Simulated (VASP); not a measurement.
# CdTeHCl in VASP: further runs

CdTeHCl is run at these levels: PBE+D3(BJ); tasks: single point.

Everything below comes from runs of VASP 6.6.1. Logs are shortened: lines on timing, memory, paths and dates and some standing lists are left out, and cuts for length are marked.

### Step 1. The cell of the first run

The cell holds a slab with vacuum, 4 atoms: a = 4.680 Å, b = 4.680 Å, c = 18.530 Å, α = 90.00°, β = 90.00°, γ = 120.00°.

### Step 2. Single point, PBE+D3(BJ)

Input file INCAR:

```
  PREC = Accurate
  ENCUT = 400
  EDIFF = 1E-6
  ISMEAR = 0
  SIGMA = 0.05
  LREAL = False
  LASPH = True
  NELM = 120
  ALGO = Normal
  ISIF = 2
  LWAVE = False
  LCHARG = False
  LDIPOL = True
  IDIPOL = 3
  DIPOL = 0.5 0.5 0.307
  GGA = PE
  IVDW = 12
  NBANDS = 21
  GGA_COMPAT = False
  NELMDL = -8
```

Input file KPOINTS:

```
regular mesh
0
Gamma
  6 6 1
```

Input file POSCAR:

```
CdTeHCl
1.0
    4.6795476115      0.0000000000      0.0000000000
   -2.3397738057      4.0526071098      0.0000000000
    0.0000000000      0.0000000000     18.5299487558
Cd Te Cl H
1 1 1 1
Direct
    0.3333333333      0.6666666667      0.2444663402
    0.6666666667      0.3333333333      0.2158667600
    0.1591568051      0.5795784800      0.3847797341
   -0.1591568051      0.4204215200      0.3847797341
```

Potentials or basis: VASP PAW PBE potentials, release 64 (Cd, Te, Cl, H).

Launch:

```
$ cat potpaw_PBE.64/Cd/POTCAR potpaw_PBE.64/Te/POTCAR potpaw_PBE.64/Cl/POTCAR potpaw_PBE.64/H/POTCAR > POTCAR
$ mpirun -np 1 vasp_std > vasp.out
```

OUTCAR:

```text
PREC = Accurate
   ENCUT = 400
   EDIFF = 1E-6
   ISMEAR = 0
   LREAL = False
   LASPH = True
   NELM = 120
   ISIF = 2
   GGA = PE
   IVDW = 12
   NELMDL = -8
 IVDW          = 12

 ion  position               nearest neighbor table
   1  0.333  0.667  0.244-   3 2.69   2 2.75   2 2.75   2 2.75
   2  0.667  0.333  0.216-   1 2.75   1 2.75   1 2.75
   3  0.159  0.580  0.385-   4 1.29   1 2.69
   4  0.841  0.420  0.385-   3 1.29

  LATTYP: Found a hexagonal cell.
 ALAT       =     4.6795476115
 C/A-ratio  =     3.9597735282

  Lattice vectors:

 A1 = (   4.6795476115,   0.0000000000,   0.0000000000)
 A2 = (  -2.3397738057,   4.0526071098,   0.0000000000)
 A3 = (   0.0000000000,   0.0000000000,  18.5299487558)

Analysis of symmetry for initial positions (statically):
=====================================================================
 Subroutine PRICEL returns:
 Original cell was already a primitive cell.

 Routine SETGRP: Setting up the symmetry group for a
 hexagonal supercell.

 Subroutine GETGRP returns: Found  2 space group operations
 (whereof  2 operations were pure point group operations)
 out of a pool of 24 trial point group operations.

The static configuration has the point symmetry C_1h.

Analysis of symmetry for dynamics (positions and initial velocities):
=====================================================================
 Subroutine PRICEL returns:
 Original cell was already a primitive cell.

 Routine SETGRP: Setting up the symmetry group for a
 hexagonal supercell.

 Subroutine GETGRP returns: Found  2 space group operations
 (whereof  2 operations were pure point group operations)
 out of a pool of 24 trial point group operations.

The dynamic configuration has the point symmetry C_1h.

 Subroutine INISYM returns: Found  2 space group operations
 (whereof  2 operations are pure point group operations),
 and found     1 'primitive' translations

----------------------------------------------------------------------------------------

                                     Primitive cell

  volume of cell :     351.4088

  direct lattice vectors                    reciprocal lattice vectors
     4.679547612  0.000000000  0.000000000     0.213695870  0.123377368  0.000000000
    -2.339773806  4.052607110  0.000000000     0.000000000  0.246754737  0.000000000
     0.000000000  0.000000000 18.529948756     0.000000000  0.000000000  0.053966690

  length of vectors
     4.679547612  4.679547611 18.529948756     0.246754737  0.246754737  0.053966690

  position of ions in fractional coordinates (direct lattice)
     0.333333333  0.666666667  0.244466340
     0.666666667  0.333333333  0.215866760
     0.159156805  0.579578480  0.384779734
     0.840843195  0.420421520  0.384779734

  ion indices of the primitive-cell ions
   primitive index   ion index
                 1           1
                 2           2
                 3           3
                 4           4

----------------------------------------------------------------------------------------

 KPOINTS: regular mesh

Automatic generation of k-mesh.
 Grid dimensions read from file:
 generate k-points for:    6    6    1

 Generating k-lattice:

  Cartesian coordinates                     Fractional coordinates (reciprocal lattice)
     0.035615978  0.020562895  0.000000000     0.166666667 -0.000000000  0.000000000
     0.000000000  0.041125789  0.000000000     0.000000000  0.166666667  0.000000000
     0.000000000  0.000000000  0.053966690     0.000000000  0.000000000  1.000000000

  Length of vectors
     0.041125789  0.041125789  0.053966690

  Shift w.r.t. Gamma in fractional coordinates (k-lattice)
     0.000000000  0.000000000  0.000000000

 Subroutine IBZKPT returns following result:
 ===========================================

 Found     13 irreducible k-points:

 Following reciprocal coordinates:
            Coordinates               Weight
  0.000000  0.000000  0.000000      1.000000
  0.166667  0.000000  0.000000      2.000000
  0.000000  0.166667  0.000000      4.000000
  0.333333  0.000000  0.000000      2.000000
  0.000000  0.333333  0.000000      4.000000
  0.500000  0.000000  0.000000      1.000000
  0.000000  0.500000  0.000000      2.000000
  0.166667  0.166667  0.000000      4.000000
 -0.166667  0.333333  0.000000      2.000000
  0.333333  0.166667  0.000000      4.000000
 -0.166667  0.500000  0.000000      4.000000
  0.500000  0.333333  0.000000      4.000000
  0.333333  0.333333  0.000000      2.000000
   k-points           NKPTS =     13   k-points in BZ     NKDIM =     13   number of bands    NBANDS=     21
   number of dos      NEDOS =    301   number of ions     NIONS =      4
   total plane-waves  NPLWV = 129024
   dimension x,y,z NGX =    32 NGY =   32 NGZ =  126
   dimension x,y,z NGXF=    64 NGYF=   64 NGZF=  252
   ions per type =               1   1   1   1
   NGX,Y,Z   is equivalent  to a cutoff of  11.37, 11.37, 11.30 a.u.
   NGXF,Y,Z  is equivalent  to a cutoff of  22.74, 22.74, 22.61 a.u.
 SYSTEM =  unknown system
   PREC   = accura    normal or accurate (medium, high low for compatibility)
   ISTART =      0    job   : 0-new  1-cont  2-samecut
   ICHARG =      2    charge: 1-file 2-atom 10-const
   ISPIN  =      1    spin polarized calculation?
   LNONCOLLINEAR =      F non collinear calculations
   LSORBIT =      F    spin-orbit coupling
   LASPH  =      T    aspherical Exc in radial PAW
   ENCUT  =  400.0 eV  29.40 Ry    5.42 a.u.   7.63  7.63 30.22*2*pi/ulx,y,z
   NELM   =    120;   NELMIN=  2; NELMDL= -8     # of ELM steps
   EDIFF  = 0.1E-05   stopping-criterion for ELM
   LREAL  =      F    real-space projection
   EDIFFG = 0.1E-04   stopping-criterion for IOM
   NSW    =      0    number of steps for IOM
   IBRION =     -1    ionic relax: 0-MD 1-quasi-New 2-CG
   NFREE  =      0    steps in history (QN), initial steepest desc. (CG)
   ISIF   =      2    stress and relaxation
   ISYM   =      2    0-nonsym 1-usesym 2-fastsym
   POTIM  = 0.5000    time-step for ionic-motion
   TEBEG  =    0.0;   TEEND  =   0.0 temperature during run
   PSTRESS=    0.0 pullay stress
   NELECT =      26.0000    total number of electrons
   NUPDOWN=      -1.0000    fix difference up-down
   EMIN   =  10.00;   EMAX   =-10.00  energy-range for DOS
   EFERMI =   0.00;   METHOD = LEGACY
   ISMEAR =     0;   SIGMA  =   0.05  broadening in eV -4-tet -1-fermi 0-gaus
   EFERMI_NEDOS =   21; number of points for ismear=-14 and -15
   IALGO  =     38    algorithm
   IMIX   =      4    mixing-type and parameters
     AMIX     =   0.40;   BMIX     =  1.00
     AMIX_MAG =   1.60;   BMIX_MAG =  1.00
  volume/ion in A,a.u.               =      87.85       592.86
  Fermi-wavevector in a.u.,A,eV,Ry     =   0.687272  1.298755  6.426607  0.472342
  Thomas-Fermi vector in A             =   1.767739
   LORBIT       =      0    0 simple, 1 ext, 2 COOP (PROOUT), +10 PAW based schemes
   GGA     = PE    functional components
   LHFCALC =     F    Hartree Fock is set to
   AEXX    =    0.0000 exact exchange contribution
   IVDW    =    12    specifies the selected vdW correction
   LEPSILON=     F    determine dielectric tensor
   LRPA    =     F    only Hartree local field effects (RPA)
 non-spin polarized calculation
 Gauss-broadening in eV      SIGMA  =   0.05
  energy-cutoff  :      400.00
  volume of cell :      351.41
 maximum number of plane-waves:      6399
 NGX is ok and might be reduce to    32
   NGX = 15   NGY = 15   NGZ = 61

 number of electron      26.0000014 magnetization

 dipolmoment           0.000000      0.000000     -0.176161 electrons x Angstroem

 Free energy of the ion-electron system (eV)
  ---------------------------------------------------
  ext. energy  EPLUGINS =         0.00000000
  ---------------------------------------------------
  free energy    TOTEN  =       -10.23587156 eV

  energy without entropy =      -10.23587156  energy(sigma->0) =      -10.23587156

 E-fermi :  -2.6930     XC(G=0):  -3.0648

 val. band max:       -2.9039189450   @ k =   0.0000   0.0000   0.0000
 cond. band min:      -1.5172862766   @ k =   0.0000   0.0000   0.0000
 fundamental gap:      1.3866326684
 Fermi energy:        -2.6929725781

 k-point     1 :       0.0000    0.0000    0.0000
  band No.  band energies     occupation
      1     -20.4352      2.00000
      2     -13.2860      2.00000
      3     -11.1096      2.00000
      4     -11.0113      2.00000
      5     -10.9975      2.00000
      6     -10.7964      2.00000
[... 13 lines left out ...]
     20       2.6377      0.00000
     21       3.1534      0.00000

 k-point     2 :       0.1667    0.0000    0.0000
  band No.  band energies     occupation
      1     -20.4246      2.00000
      2     -13.2156      2.00000
      3     -11.1953      2.00000
      4     -10.9815      2.00000
      5     -10.8953      2.00000
      6     -10.8098      2.00000
[... 13 lines left out ...]
     20       2.9423      0.00000
     21       2.9983      0.00000

 k-point     3 :       0.0000    0.1667    0.0000
  band No.  band energies     occupation
      1     -20.4272      2.00000
      2     -13.2150      2.00000
      3     -11.1663      2.00000
      4     -10.9770      2.00000
      5     -10.8987      2.00000
      6     -10.8023      2.00000
[... 13 lines left out ...]
     20       2.8675      0.00000
     21       3.2215      0.00000
[... 193 lines left out ...]
 k-point    12 :       0.5000    0.3333    0.0000
  band No.  band energies     occupation
      1     -20.4004      2.00000
      2     -13.0094      2.00000
      3     -11.2836      2.00000
      4     -10.8943      2.00000
      5     -10.8346      2.00000
      6     -10.7750      2.00000
[... 13 lines left out ...]
     20       3.6071      0.00000
     21       4.0445      0.00000

 k-point    13 :       0.3333    0.3333    0.0000
  band No.  band energies     occupation
      1     -20.3950      2.00000
      2     -12.9773      2.00000
      3     -11.3104      2.00000
      4     -10.8825      2.00000
      5     -10.8407      2.00000
      6     -10.7733      2.00000
[... 13 lines left out ...]
     20       3.7351      0.00000
     21       3.9577      0.00000

------------------------ aborting loop because EDIFF is reached ----------------------------------------

 vacuum level on the upper side and lower side of the slab       (xc-potential included)        -0.968         0.686

 Edisp (eV)   -0.50953

 E8    (eV) :    -0.2209

  FORCE on cell =-STRESS in cart. coord.  units (eV):
  Direction    XX          YY          ZZ          XY          YZ          ZX
  --------------------------------------------------------------------------------------
  -------------------------------------------------------------------------------------
  Total       0.61728     0.10089     2.19658     0.44721     0.15242     0.26401
  in kB       2.81436     0.45998    10.01487     2.03895     0.69495     1.20369
  external pressure =        4.43 kB  Pullay stress =        0.00 kB

 VOLUME and BASIS-vectors are now :
 -----------------------------------------------------------------------------
  energy-cutoff  :      400.00
  volume of cell :      351.41
      direct lattice vectors                 reciprocal lattice vectors
     4.679547612  0.000000000  0.000000000     0.213695870  0.123377368  0.000000000
    -2.339773806  4.052607110  0.000000000     0.000000000  0.246754737  0.000000000
     0.000000000  0.000000000 18.529948756     0.000000000  0.000000000  0.053966690

 POSITION                                       TOTAL-FORCE (eV/Angst)
 -----------------------------------------------------------------------------------
     -0.00000      2.70174      4.52995         0.155536      0.089799     -0.593803
      2.33977      1.35087      4.00000        -0.213533     -0.123283     -0.273186
     -0.61130      2.34880      7.12995         0.255886      0.147736      1.173628
      2.95107      1.70380      7.12995        -0.197888     -0.114251     -0.306639
 -----------------------------------------------------------------------------------
    total drift:                               -0.000194     -0.000552     -0.000667

  FREE ENERGIE OF THE ION-ELECTRON SYSTEM (eV)
  ---------------------------------------------------
  free  energy   TOTEN  =       -10.7454035573 eV

  energy  without entropy=      -10.7454035573  energy(sigma->0) =      -10.74540356

 vacuum level on the upper side and lower side of the slab         1.102         2.793
```

Wall time 2.1 min (1 thread of Intel Xeon (Emerald Rapids), shared host); peak memory 0.41 GiB.

What came out:

```
Free energy                : -10.7454 eV
Largest force              : 1.210 eV/Å
Band gap on the k mesh     : 1.39 eV
Dispersion energy per atom : -0.127 eV
```

Forces on the atoms (eV/Å):
```
Cd   0.156  0.090 -0.594
Te  -0.214 -0.123 -0.273
Cl   0.256  0.148  1.174
H   -0.198 -0.114 -0.307
```

Caveat: spin-orbit coupling is left out, which moves the levels of the heavy elements.

(Continued in part 2 of 2.)
